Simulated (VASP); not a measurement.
# NdZrS2 (P6/mmm) in VASP: relaxation of cell and atoms with PBE

Aim: the relaxation of cell and atoms of NdZrS2 with PBE.

Everything below comes from runs of VASP 6.6.1. Logs are shortened: lines on timing, memory, paths and dates and some standing lists are left out, and cuts for length are marked.

### Step 1. The cell of the first run

The structure is hexagonal, space group P6/mmm (No. 191). The conventional cell has a = 4.888 Å, b = 4.888 Å, c = 5.494 Å, α = 90.00°, β = 90.00°, γ = 120.00°. Nd (site symmetry 6/mmm) has 2 Zr at 2.75 Å within 3.6 Å. Zr (site symmetry 6/mmm) has 2 Nd at 2.75 Å and 6 S at 2.82 Å within 3.6 Å. S (site symmetry -6m2) has 3 Zr at 2.82 Å and 3 S at 2.82 Å within 3.7 Å.

The cell was generated, and may not be a known phase.

### Step 2. Relaxation of cell and atoms, PBE

File INCAR:

```
PREC = Accurate
ENCUT = 500
EDIFF = 1E-7
ISMEAR = 0
SIGMA = 0.2
LREAL = False
LASPH = True
NELM = 200
ALGO = Normal
ISIF = 3
LWAVE = False
LCHARG = False
GGA = PE
IBRION = 2
NSW = 36
EDIFFG = -0.08
GGA_COMPAT = False
NELMIN = 4
LMAXMIX = 6
```

File KPOINTS:

```
Automatic mesh
0
Gamma
  5 5 4
```

File POSCAR:

```
NdZrS2
1.0
    4.8879131200      0.0000000000      0.0000000000
   -2.4439565600      4.2330569400      0.0000000000
    0.0000000000      0.0000000000      5.4944909500
Nd Zr S
1 1 2
Direct
    0.0000000000      0.0000000000      0.0000000000
    0.0000000000      0.0000000000      0.5000000000
    0.3333333300      0.6666666700      0.5000000000
    0.6666666700      0.3333333300      0.5000000000
```

Potentials or basis: VASP PAW PBE potentials, release 64 (Nd_3, Zr_sv, S), 4f in core.

The run is started by

```bash
$ cat potpaw_PBE.64/Nd_3/POTCAR potpaw_PBE.64/Zr_sv/POTCAR potpaw_PBE.64/S/POTCAR > POTCAR
$ mpirun -np 1 vasp_std > vasp.out
```

OUTCAR:

```text
PREC = Accurate
   ENCUT = 500
   EDIFF = 1E-7
   ISMEAR = 0
   LREAL = False
   LASPH = True
   NELM = 200
   ISIF = 3
   GGA = PE
   IBRION = 2
   NSW = 36
   EDIFFG = -0.08
   NELMIN = 4

 ion  position               nearest neighbor table
   1  0.000  0.000  0.000-   2 2.75   2 2.75
   2  0.000  0.000  0.500-   1 2.75   1 2.75   4 2.82   3 2.82   4 2.82   3 2.82   4 2.82   3 2.82

   3  0.333  0.667  0.500-   2 2.82   2 2.82   2 2.82
   4  0.667  0.333  0.500-   2 2.82   2 2.82   2 2.82

  LATTYP: Found a hexagonal cell.
 ALAT       =     4.8879131200
 C/A-ratio  =     1.1240975065

  Lattice vectors:

 A1 = (   4.8879131200,   0.0000000000,   0.0000000000)
 A2 = (  -2.4439565600,   4.2330569400,   0.0000000000)
 A3 = (   0.0000000000,   0.0000000000,   5.4944909500)

Analysis of symmetry for initial positions (statically):
=====================================================================
 Subroutine PRICEL returns:
 Original cell was already a primitive cell.

 Routine SETGRP: Setting up the symmetry group for a
 hexagonal supercell.

 Subroutine GETGRP returns: Found 24 space group operations
 (whereof 24 operations were pure point group operations)
 out of a pool of 24 trial point group operations.

The static configuration has the point symmetry D_6h.

Analysis of symmetry for dynamics (positions and initial velocities):
=====================================================================
 Subroutine PRICEL returns:
 Original cell was already a primitive cell.

 Routine SETGRP: Setting up the symmetry group for a
 hexagonal supercell.

 Subroutine GETGRP returns: Found 24 space group operations
 (whereof 24 operations were pure point group operations)
 out of a pool of 24 trial point group operations.

The dynamic configuration has the point symmetry D_6h.

 Subroutine INISYM returns: Found 24 space group operations
 (whereof 24 operations are pure point group operations),
 and found     1 'primitive' translations

----------------------------------------------------------------------------------------

                                     Primitive cell

  volume of cell :     113.6855

  direct lattice vectors                    reciprocal lattice vectors
     4.887913120  0.000000000  0.000000000     0.204586288  0.118117948  0.000000000
    -2.443956560  4.233056940  0.000000000     0.000000000  0.236235896  0.000000000
     0.000000000  0.000000000  5.494490950     0.000000000  0.000000000  0.182000482

  length of vectors
     4.887913120  4.887913126  5.494490950     0.236235897  0.236235896  0.182000482

  position of ions in fractional coordinates (direct lattice)
     0.000000000  0.000000000  0.000000000
     0.000000000  0.000000000  0.500000000
     0.333333330  0.666666670  0.500000000
     0.666666670  0.333333330  0.500000000

  ion indices of the primitive-cell ions
   primitive index   ion index
                 1           1
                 2           2
                 3           3
                 4           4

----------------------------------------------------------------------------------------

 KPOINTS: Automatic mesh

Automatic generation of k-mesh.
 Grid dimensions read from file:
 generate k-points for:    5    5    4

 Generating k-lattice:

  Cartesian coordinates                     Fractional coordinates (reciprocal lattice)
     0.040917258  0.023623590  0.000000000     0.200000000  0.000000000  0.000000000
     0.000000000  0.047247179  0.000000000     0.000000000  0.200000000  0.000000000
     0.000000000  0.000000000  0.045500120     0.000000000  0.000000000  0.250000000

  Length of vectors
     0.047247179  0.047247179  0.045500120

  Shift w.r.t. Gamma in fractional coordinates (k-lattice)
     0.000000000  0.000000000  0.000000000

 Subroutine IBZKPT returns following result:
 ===========================================

 Found     15 irreducible k-points:

 Following reciprocal coordinates:
            Coordinates               Weight
  0.000000  0.000000  0.000000      1.000000
  0.200000 -0.000000  0.000000      6.000000
  0.400000  0.000000  0.000000      6.000000
  0.200000  0.200000  0.000000      6.000000
  0.400000  0.200000  0.000000      6.000000
  0.000000  0.000000  0.250000      2.000000
  0.200000 -0.000000  0.250000     12.000000
  0.400000  0.000000  0.250000     12.000000
  0.200000  0.200000  0.250000     12.000000
  0.400000  0.200000  0.250000     12.000000
  0.000000  0.000000  0.500000      1.000000
  0.200000 -0.000000  0.500000      6.000000
  0.400000  0.000000  0.500000      6.000000
  0.200000  0.200000  0.500000      6.000000
  0.400000  0.200000  0.500000      6.000000
   k-points           NKPTS =     15   k-points in BZ     NKDIM =     15   number of bands    NBANDS=     21
   number of dos      NEDOS =    301   number of ions     NIONS =      4
   total plane-waves  NPLWV =  51840
   dimension x,y,z NGX =    36 NGY =   36 NGZ =   40
   dimension x,y,z NGXF=    72 NGYF=   72 NGZF=   80
   ions per type =               1   1   2
   NGX,Y,Z   is equivalent  to a cutoff of  12.24, 12.24, 12.10 a.u.
   NGXF,Y,Z  is equivalent  to a cutoff of  24.49, 24.49, 24.21 a.u.
 SYSTEM =  unknown system
   PREC   = accura    normal or accurate (medium, high low for compatibility)
   ISTART =      0    job   : 0-new  1-cont  2-samecut
   ICHARG =      2    charge: 1-file 2-atom 10-const
   ISPIN  =      1    spin polarized calculation?
   LNONCOLLINEAR =      F non collinear calculations
   LSORBIT =      F    spin-orbit coupling
   LASPH  =      T    aspherical Exc in radial PAW
   ENCUT  =  500.0 eV  36.75 Ry    6.06 a.u.   8.91  8.91 10.02*2*pi/ulx,y,z
   NELM   =    200;   NELMIN=  4; NELMDL= -5     # of ELM steps
   EDIFF  = 0.1E-06   stopping-criterion for ELM
   LREAL  =      F    real-space projection
   EDIFFG = -.8E-01   stopping-criterion for IOM
   NSW    =     36    number of steps for IOM
   IBRION =      2    ionic relax: 0-MD 1-quasi-New 2-CG
   NFREE  =      1    steps in history (QN), initial steepest desc. (CG)
   ISIF   =      3    stress and relaxation
   ISYM   =      2    0-nonsym 1-usesym 2-fastsym
   POTIM  = 0.5000    time-step for ionic-motion
   TEBEG  =    0.0;   TEEND  =   0.0 temperature during run
   PSTRESS=    0.0 pullay stress
   NELECT =      35.0000    total number of electrons
   NUPDOWN=      -1.0000    fix difference up-down
   EMIN   =  10.00;   EMAX   =-10.00  energy-range for DOS
   EFERMI =   0.00;   METHOD = LEGACY
   ISMEAR =     0;   SIGMA  =   0.20  broadening in eV -4-tet -1-fermi 0-gaus
   EFERMI_NEDOS =   21; number of points for ismear=-14 and -15
   IALGO  =     38    algorithm
   IMIX   =      4    mixing-type and parameters
     AMIX     =   0.40;   BMIX     =  1.00
     AMIX_MAG =   1.60;   BMIX_MAG =  1.00
  volume/ion in A,a.u.               =      28.42       191.80
  Fermi-wavevector in a.u.,A,eV,Ry     =   1.105425  2.088950 16.625826  1.221964
  Thomas-Fermi vector in A             =   2.241912
   LORBIT       =      0    0 simple, 1 ext, 2 COOP (PROOUT), +10 PAW based schemes
   GGA     = PE    functional components
   LHFCALC =     F    Hartree Fock is set to
   AEXX    =    0.0000 exact exchange contribution
   IVDW    =     0    specifies the selected vdW correction
   LEPSILON=     F    determine dielectric tensor
   LRPA    =     F    only Hartree local field effects (RPA)
 conjugate gradient relaxation of ions
 non-spin polarized calculation
 Gauss-broadening in eV      SIGMA  =   0.20
  energy-cutoff  :      500.00
  volume of cell :      113.69
 maximum number of plane-waves:      2902
 NGX is ok and might be reduce to    36
   NGX = 17   NGY = 17   NGZ = 21

--------------------------------------- Ionic step        1  -------------------------------------------

 number of electron      35.0000001 magnetization

 Free energy of the ion-electron system (eV)
  ---------------------------------------------------
  ext. energy  EPLUGINS =         0.00000000
  ---------------------------------------------------
  free energy    TOTEN  =       -21.87218249 eV

  energy without entropy =      -21.79441471  energy(sigma->0) =      -21.83329860

------------------------ aborting loop because EDIFF is reached ----------------------------------------

  FORCE on cell =-STRESS in cart. coord.  units (eV):
  Direction    XX          YY          ZZ          XY          YZ          ZX
  --------------------------------------------------------------------------------------
  -------------------------------------------------------------------------------------
  Total       -3.8290107     -3.8290107      3.1417114      0.0000000      0.0000000     -0.0000000
  in kB      -53.9625064    -53.9625066     44.2763502      0.0000000      0.0000000     -0.0000000
  external PRESSURE =     -21.2162209 kB  Pullay stress =       0.0000000 kB

 VOLUME and BASIS-vectors are now :
 -----------------------------------------------------------------------------
  energy-cutoff  :      500.00
  volume of cell :      113.69
      direct lattice vectors                 reciprocal lattice vectors
     4.887913120  0.000000000  0.000000000     0.204586288  0.118117948  0.000000000
    -2.443956560  4.233056940  0.000000000     0.000000000  0.236235896  0.000000000
     0.000000000  0.000000000  5.494490950     0.000000000  0.000000000  0.182000482
[... 77 lines left out ...]
 POSITION                                       TOTAL-FORCE (eV/Angst)
 -----------------------------------------------------------------------------------
     -2.32818      4.03252      0.00000         0.000000     -0.000000      0.000000
     -2.32818      4.03252      2.85403         0.000000     -0.000000      0.000000
     -0.00000      2.68835      2.85403        -0.000000      0.000000     -0.000000
      2.32818      1.34417      2.85403         0.000000     -0.000000      0.000000
 -----------------------------------------------------------------------------------
    total drift:                               -0.000000      0.000000      0.000000

  FREE ENERGIE OF THE ION-ELECTRON SYSTEM (eV)
  ---------------------------------------------------
  free  energy   TOTEN  =       -22.1304067673 eV

  energy  without entropy=      -22.0543964277  energy(sigma->0) =      -22.09240160

--------------------------------------- Ionic step        4  -------------------------------------------

 number of electron      34.9999996 magnetization

 Free energy of the ion-electron system (eV)
  ---------------------------------------------------
  ext. energy  EPLUGINS =         0.00000000
  ---------------------------------------------------
  free energy    TOTEN  =       -22.15568242 eV

  energy without entropy =      -22.07325507  energy(sigma->0) =      -22.11446874

 E-fermi :   4.8486     XC(G=0):  -9.2761

 val. band max:        4.8111384577   @ k =   0.2000  -0.0000   0.0000
 cond. band min:       4.8800189704   @ k =   0.4000   0.2000   0.2500
 fundamental gap:      0.0688805127
 Fermi energy:         4.8485731411

 k-point     1 :       0.0000    0.0000    0.0000
  band No.  band energies     occupation
      1     -43.8408      2.00000
      2     -34.1570      2.00000
      3     -22.1434      2.00000
      4     -21.9065      2.00000
      5     -21.9065      2.00000
      6     -15.2965      2.00000
[... 13 lines left out ...]
     20       4.3093      1.99986
     21       5.9640      0.00000
[... 356 lines left out ...]
 POSITION                                       TOTAL-FORCE (eV/Angst)
 -----------------------------------------------------------------------------------
      0.00000      0.00000      0.00000        -0.000000     -0.000000     -0.000000
      0.00000      0.00000      2.92625        -0.000000     -0.000000     -0.000000
     -0.00000      2.69870      2.92625         0.000000      0.000000     -0.000000
      2.33714      1.34935      2.92625        -0.000000     -0.000000      0.000000
 -----------------------------------------------------------------------------------
    total drift:                               -0.000000      0.000000      0.000000

  FREE ENERGIE OF THE ION-ELECTRON SYSTEM (eV)
  ---------------------------------------------------
  free  energy   TOTEN  =       -22.1556824228 eV

  energy  without entropy=      -22.0732550657  energy(sigma->0) =      -22.11446874

 reached required accuracy - stopping structural energy minimisation
```

Run time: 66 s. Hardware: 1 thread of Intel Xeon Platinum 8559C (Emerald Rapids), shared host; peak memory 0.25 GiB.

Results:

- Free energy: -22.1557 eV
- Relaxed volume: 27.68 Å³/atom
- Relaxed cell: a = 4.674 Å, b = 4.674 Å, c = 5.852 Å, α = 90.00°, β = 90.00°, γ = 120.00°
- Space group after relaxing (to 0.1 Å): P6/mmm (No. 191)
- Energy gained by relaxing: 70.9 meV/atom
- Ionic steps: 4
- Pressure after relaxing: -0.1 GPa
- Band gap on the k mesh: zero (an odd number of electrons rules out a gap without spin polarisation)

Stress tensor (GPa, compression positive):
```
-0.34  0.00  0.00
 0.00 -0.34  0.00
 0.00  0.00  0.29
```

Step by step:
| step | energy change (eV) | largest force (eV/Å) | pressure (GPa) | volume (Å³) |
| --- | --- | --- | --- | --- |
| 1 | 0.0000 | 0.0000 | -2.12 | 113.69 |
| 2 | -0.2582 | 0.0000 | 1.45 | 107.35 |
| 3 | -0.2582 | 0.0000 | 1.59 | 107.18 |
| 4 | -0.2835 | 0.0000 | -0.13 | 110.74 |

Final structure:
```
Nd Zr S
1.0
     4.67429    0.00000    0.00000
    -2.33714    4.04805    0.00000
     0.00000    0.00000    5.85250
Nd Zr S
1 1 2
Cartesian
  0.0000 0.0000 0.0000
  0.0000 0.0000 2.9262
  0.0000 2.6987 2.9262
  2.3371 1.3494 2.9262
```

Levels at points of the mesh, in eV from the Fermi level:
| k point | band 16 | band 17 | band 18 | band 19 | band 20 | band 21 |
| --- | --- | --- | --- | --- | --- | --- |
| (0.00, 0.00, 0.00) | -0.96 | -0.96 | -0.90 | -0.54 | -0.54 | 1.12 |
| (0.00, 0.00, 0.50) | -1.00 | -0.15 | 0.81 | 0.81 | 0.94 | 0.94 |

Caveat: spin-orbit coupling is left out, which moves the levels of the heavy elements; the 4f electrons are frozen in the core, so they carry no moment and show no levels; the run has no spin polarisation.

The gap in the log of VASP goes by the Fermi energy; the results here count the filled bands.